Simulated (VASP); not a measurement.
Here is a VASP 6.6.1 calculation.

The input INCAR:

```
SYSTEM = SnBrCl3
  PREC = Accurate
  ENCUT = 500
  EDIFF = 1E-6
  ISMEAR = 0
  SIGMA = 0.15
  LREAL = .False.
  LASPH = .True.
  NELM = 120
  ALGO = Normal
  ISIF = 2
  LWAVE = .False.
  LCHARG = .True.
  GGA = PE
  LELF = .True.
  LVHAR = .True.
  NBANDS = 53
  GGA_COMPAT = .False.
```

File KPOINTS:

```
regular mesh
0
Gamma
  2 2 2
  0 0 0
```

The input POSCAR:

```
SnBrCl3
1.0
    7.4143026433      0.0000000030      0.0000000000
   -3.7071513243      6.4209744389      0.0000000000
    0.0000000000      0.0000000000      5.8968723499
Sn Br Cl
2 2 6
Direct
    0.6666666667      0.3333333333      0.2500000000
    0.3333333333      0.6666666667      0.7500000000
    0.0000000000      0.0000000000      0.7500000000
    0.0000000000      0.0000000000      0.2500000000
    0.0000000000      0.5796677097      0.0000000000
    0.4203322903      0.4203322903      0.0000000000
    0.4203322903      0.0000000000      0.5000000000
    0.5796677097      0.0000000000      0.0000000000
    0.5796677097      0.5796677097      0.5000000000
    0.0000000000      0.4203322903      0.5000000000
```

Potentials or basis: VASP PAW PBE potentials, release 64 (Sn_d, Br, Cl).

Run with:

```sh
$ cat potpaw_PBE.64/Sn_d/POTCAR potpaw_PBE.64/Br/POTCAR potpaw_PBE.64/Cl/POTCAR > POTCAR
$ mpirun -np 1 vasp_std > vasp.out
```

(1) What does it give for the band gap on the k mesh?

(2) Estimate the pressure.

(3) What does it give for the largest force?

Answers

(1) zero (bands 42 and 43 overlap by 0.47 eV).

(2) 0.2 GPa.

(3) 0.013 eV/Å.

Caveat: the k points lie up to 0.53 Å⁻¹ apart; semilocal functionals underestimate gaps, and a narrow one can read as zero; spin-orbit coupling is left out, which moves the levels of the heavy elements.

Timing: the PBE single point behind this (10 atoms in its input) took 2.3 min of wall time on one MPI rank of Intel Xeon 8481C. The host was shared, so the time is rough.
